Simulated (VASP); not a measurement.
# Mn (Fm-3m) in VASP: notebook, part 2 of 2

VASP 6.6.1. Earlier steps stand in the parts before.

## (4) Single point, PBEsol

The input, INCAR:

```
PREC = Accurate
ENCUT = 520
EDIFF = 1E-6
ISMEAR = 0
SIGMA = 0.1
LREAL = F
LASPH = T
NELM = 60
ALGO = Fast
ISIF = 2
LWAVE = F
LCHARG = F
GGA = PS
NBANDS = 12
```

The input, KPOINTS:

```
Automatic mesh
0
Gamma
  28 28 28
```

The input, POSCAR:

```
Mn
1.0
    0.0000000000      1.7300243438      1.7300243438
    1.7300243438      0.0000000000      1.7300243438
    1.7300243438      1.7300243438      0.0000000000
Mn
1
Direct
    0.5000000000      0.5000000000      0.5000000000
```

Potentials or basis: VASP PAW PBE potentials, release 64 (Mn_pv).

On the command line:

```bash
cat potpaw_PBE.64/Mn_pv/POTCAR > POTCAR
mpirun -np 1 vasp_std > vasp.out
```

OUTCAR:

```text
PREC = Accurate
   ENCUT = 520
   EDIFF = 1E-6
   ISMEAR = 0
   LREAL = F
   LASPH = T
   NELM = 60
   ISIF = 2
   GGA = PS

 ion  position               nearest neighbor table
   1  0.500  0.500  0.500-

  LATTYP: Found a face centered cubic cell.
 ALAT       =     3.4600486876

  Lattice vectors:

 A1 = (   0.0000000000,   1.7300243438,   1.7300243438)
 A2 = (   1.7300243438,   0.0000000000,   1.7300243438)
 A3 = (   1.7300243438,   1.7300243438,   0.0000000000)

Analysis of symmetry for initial positions (statically):
=====================================================================
 Subroutine PRICEL returns:
 Original cell was already a primitive cell.

 Routine SETGRP: Setting up the symmetry group for a
 face centered cubic supercell.

 Subroutine GETGRP returns: Found 48 space group operations
 (whereof 48 operations were pure point group operations)
 out of a pool of 48 trial point group operations.

The static configuration has the point symmetry O_h .

Analysis of symmetry for dynamics (positions and initial velocities):
=====================================================================
 Subroutine PRICEL returns:
 Original cell was already a primitive cell.

 Routine SETGRP: Setting up the symmetry group for a
 face centered cubic supercell.

 Subroutine GETGRP returns: Found 48 space group operations
 (whereof 48 operations were pure point group operations)
 out of a pool of 48 trial point group operations.

The dynamic configuration has the point symmetry O_h .

 Subroutine INISYM returns: Found 48 space group operations
 (whereof 48 operations are pure point group operations),
 and found     1 'primitive' translations

----------------------------------------------------------------------------------------

                                     Primitive cell

  volume of cell :      10.3559

  direct lattice vectors                    reciprocal lattice vectors
[... 107 lines left out ...]
  Fermi-wavevector in a.u.,A,eV,Ry     =   1.766012  3.337279 42.433845  3.118800
  Thomas-Fermi vector in A             =   2.833680
   LORBIT       =      0    0 simple, 1 ext, 2 COOP (PROOUT), +10 PAW based schemes
   GGA     = PS    functional components
   LHFCALC =     F    Hartree Fock is set to
   AEXX    =    0.0000 exact exchange contribution
   IVDW    =     0    specifies the selected vdW correction
   LEPSILON=     F    determine dielectric tensor
   LRPA    =     F    only Hartree local field effects (RPA)
 non-spin polarized calculation
 RMM-DIIS sequential band-by-band and
 Gauss-broadening in eV      SIGMA  =   0.10
  energy-cutoff  :      520.00
  volume of cell :       10.36
 maximum number of plane-waves:       295
   NGX =  9   NGY =  9   NGZ =  9

 number of electron      13.0000016 magnetization

 Free energy of the ion-electron system (eV)
  ---------------------------------------------------
  ext. energy  EPLUGINS =         0.00000000
  ---------------------------------------------------
  free energy    TOTEN  =        -9.67810161 eV

  energy without entropy =       -9.67102017  energy(sigma->0) =       -9.67456089

 E-fermi :  10.8650     XC(G=0): -14.4180

 val. band max:       10.8635054939   @ k =  -0.3214   0.2857   0.0000
 cond. band min:      10.8666756536   @ k =   0.2500   0.1786   0.0357
 fundamental gap:      0.0031701597
 Fermi energy:        10.8650278301

 k-point     1 :       0.0000    0.0000    0.0000
  band No.  band energies     occupation
      1     -36.6066      2.00000
      2     -36.6066      2.00000
      3     -36.6066      2.00000
      4       2.3718      2.00000
      5       9.6572      2.00000
      6       9.6572      2.00000
      7       9.6572      2.00000
      8      11.4263      0.00000
      9      11.4263      0.00000
     10      32.5153      0.00000
     11      38.5395      0.00000
     12      38.5395      0.00000
[... 331 lines left out ...]
 k-point    24 :       0.3214    0.0357    0.0000
  band No.  band energies     occupation
      1     -37.2033      2.00000
      2     -36.6936      2.00000
      3     -36.6821      2.00000
      4       5.5169      2.00000
      5       9.1926      2.00000
      6       9.8002      2.00000
      7       9.8695      2.00000
      8      11.8292      0.00000
      9      12.0393      0.00000
     10      25.3271      0.00000
     11      32.5578      0.00000
     12      37.3546      0.00000

 [... further k-points ...]
[... 5 lines left out ...]
  --------------------------------------------------------------------------------------
  -------------------------------------------------------------------------------------
  Total       -0.0022494     -0.0022494     -0.0022494     -0.0000000     -0.0000000      0.0000000
  in kB       -0.3480139     -0.3480139     -0.3480139     -0.0000000     -0.0000000      0.0000000
  external PRESSURE =      -0.3480139 kB  Pullay stress =       0.0000000 kB

 VOLUME and BASIS-vectors are now :
 -----------------------------------------------------------------------------
  energy-cutoff  :      520.00
  volume of cell :       10.36
      direct lattice vectors                 reciprocal lattice vectors
     0.000000000  1.730024344  1.730024344    -0.289013274  0.289013274  0.289013274
     1.730024344  0.000000000  1.730024344     0.289013274 -0.289013274  0.289013274
     1.730024344  1.730024344  0.000000000     0.289013274  0.289013274 -0.289013274

 POSITION                                       TOTAL-FORCE (eV/Angst)
 -----------------------------------------------------------------------------------
      1.73002      1.73002      1.73002         0.000000      0.000000     -0.000000
 -----------------------------------------------------------------------------------
    total drift:                               -0.000000     -0.000000     -0.000000

  FREE ENERGIE OF THE ION-ELECTRON SYSTEM (eV)
  ---------------------------------------------------
  free  energy   TOTEN  =        -9.6781016143 eV

  energy  without entropy=       -9.6710201684  energy(sigma->0) =       -9.67456089
```

OSZICAR:

```text
N       E                     dE             d eps       ncg     rms          rms(c)
DAV:   1     0.753537356536E+02    0.75354E+02   -0.80991E+03 15164   0.146E+03
DAV:   2    -0.102896276437E+02   -0.85643E+02   -0.82337E+02 15248   0.313E+02
DAV:   3    -0.115331525289E+02   -0.12435E+01   -0.12402E+01 16356   0.444E+01
DAV:   4    -0.115398600928E+02   -0.67076E-02   -0.67073E-02 16184   0.317E+00
DAV:   5    -0.115399384811E+02   -0.78388E-04   -0.78388E-04 16340   0.341E-01    0.146E+01
RMM:   6    -0.973933009625E+01    0.18006E+01   -0.45661E+00 17331   0.270E+01    0.189E+00
RMM:   7    -0.969259066823E+01    0.46739E-01   -0.97060E-02 17878   0.415E+00    0.839E-01
RMM:   8    -0.967891695652E+01    0.13674E-01   -0.92962E-03 17611   0.131E+00    0.289E-01
RMM:   9    -0.967809057888E+01    0.82638E-03   -0.25448E-03 17967   0.738E-01    0.266E-02
RMM:  10    -0.967810405725E+01   -0.13478E-04   -0.23954E-04 19385   0.228E-01    0.260E-02
RMM:  11    -0.967809267974E+01    0.11378E-04   -0.32802E-05 18706   0.858E-02    0.195E-02
RMM:  12    -0.967810113291E+01   -0.84532E-05   -0.12576E-05 18374   0.502E-02    0.501E-03
RMM:  13    -0.967810161430E+01   -0.48139E-06   -0.21303E-06 13113   0.184E-02
   1 F= -.96781016E+01 E0= -.96745609E+01  d E =-.708145E-02
```

stdout:

```text
POSCAR found type information on POSCAR Mn
 POSCAR found :  1 types and       1 ions
 scaLAPACK will be used
 -----------------------------------------------------------------------------
|                                                                             |
|                                                                             |
|     You enforced a specific xc type in the INCAR file but a different       |
|     I HOPE YOU KNOW WHAT YOU ARE DOING!                                     |
|                                                                             |
 -----------------------------------------------------------------------------

 LDA part: xc-table for (Slater+PW92), standard interpolation
 POSCAR, INCAR and KPOINTS ok, starting setup
 FFT: planning ... GRIDC
 FFT: planning ... GRID_SOFT
 FFT: planning ... GRID
 WAVECAR not read
 entering main loop
```

It took 28 s on 1 thread of Intel Xeon 6975P-C (Granite Rapids), shared host; peak memory 0.18 GiB.

What came out:

| Quantity | Value |
| --- | --- |
| Free energy | -9.6781 eV |
| Pressure | 0.0 GPa |

Caveat: the PAW data sets were made with another functional, which shifts forces and pressure a little; the run has no spin polarisation.

## (5) Relaxation of cell and atoms, PBEsol

The input, INCAR:

```
SYSTEM = Mn
PREC = Accurate
ENCUT = 600
EDIFF = 1E-6
ISMEAR = 0
SIGMA = 0.1
LREAL = .False.
LASPH = .True.
NELM = 60
ALGO = Normal
ISIF = 3
LWAVE = .False.
LCHARG = .False.
GGA = PS
IBRION = 2
NSW = 100
EDIFFG = -0.01
```

The input, KPOINTS:

```
Automatic mesh
0
Gamma
  28 28 28
  0 0 0
```

The input, POSCAR:

```
Mn
1.0
    0.0000000000      1.7293154023      1.7293154023
    1.7293154023      0.0000000000      1.7293154023
    1.7293154023      1.7293154023      0.0000000000
Mn
1
Direct
    0.5000000000      0.5000000000      0.5000000000
```

On the command line:

```bash
cat potpaw_PBE.64/Mn_pv/POTCAR > POTCAR
mpirun -np 1 vasp_std > vasp.out
```

Run time: 2.7 min. Hardware: 1 thread of AMD EPYC 7R13, shared host; peak memory 0.17 GiB.

The run converged. Its results:

```
Free energy                            : -9.6780 eV
Relaxed volume                         : 10.35 Å³/atom
Relaxed cell                           : a = 2.446 Å, b = 2.446 Å, c = 2.446 Å, α = 60.00°, β = 60.00°, γ = 60.00°
Space group after relaxing (to 0.05 Å) : Fm-3m (No. 225)
Energy gained by relaxing              : 0.0 meV/atom
Ionic steps                            : 3
Pressure after relaxing                : 0.0 GPa
```

Final structure:
```
Mn
1.0
     0.00000    1.72967    1.72967
     1.72967    0.00000    1.72967
     1.72967    1.72967    0.00000
Mn
1
Cartesian
  1.7297 1.7297 1.7297
```

Levels at points of the mesh, in eV from the Fermi level:
| k point | band 4 | band 5 | band 6 | band 7 | band 8 | band 9 | band 10 |
| --- | --- | --- | --- | --- | --- | --- | --- |
| (0.00, 0.00, 0.00) | -8.50 | -1.21 | -1.21 | -1.21 | 0.56 | 0.56 | 21.65 |
| (0.50, 0.00, 0.00) | -4.74 | -1.35 | -1.35 | 0.53 | 1.82 | 1.82 | 9.46 |
| (0.50, 0.50, 0.00) | -4.99 | -4.14 | 1.76 | 2.15 | 2.15 | 3.67 | 12.74 |

Caveat: the PAW data sets were made with another functional, which shifts forces and pressure a little; the run has no spin polarisation. Spin polarisation is off, so any magnetic state and its effect on volume and gap are missing.

## (6) Overview

```tsv
task	cell	k mesh	cutoff (eV)	gap on the mesh (eV)	pressure (GPa)
single point	a = 2.446 Å, angles 60.0°, 1 atom	8 × 8 × 8	520	none	0.4
relaxation of cell and atoms	relaxed from a = 2.446 Å, angles 60.0°, 1 atom	8 × 8 × 8	600	none	0.0
single point	a = 2.447 Å, angles 60.0°, 1 atom	28 × 28 × 28	520	none	0.0
relaxation of cell and atoms	relaxed from a = 2.446 Å, angles 60.0°, 1 atom	28 × 28 × 28	600	none	0.0
```

Alike in all rows: level PBEsol; potentials or basis VASP PAW PBE potentials, release 64 (Mn_pv); no spin polarisation; smearing gaussian 0.1 eV.

Caveats: some runs use coarse meshes; the PAW data sets were made with another functional, which shifts forces and pressure a little; the run has no spin polarisation; the relaxation stopped at its first step, so nothing moved (some runs).

Absolute energies hang on the potentials; compare differences alone.
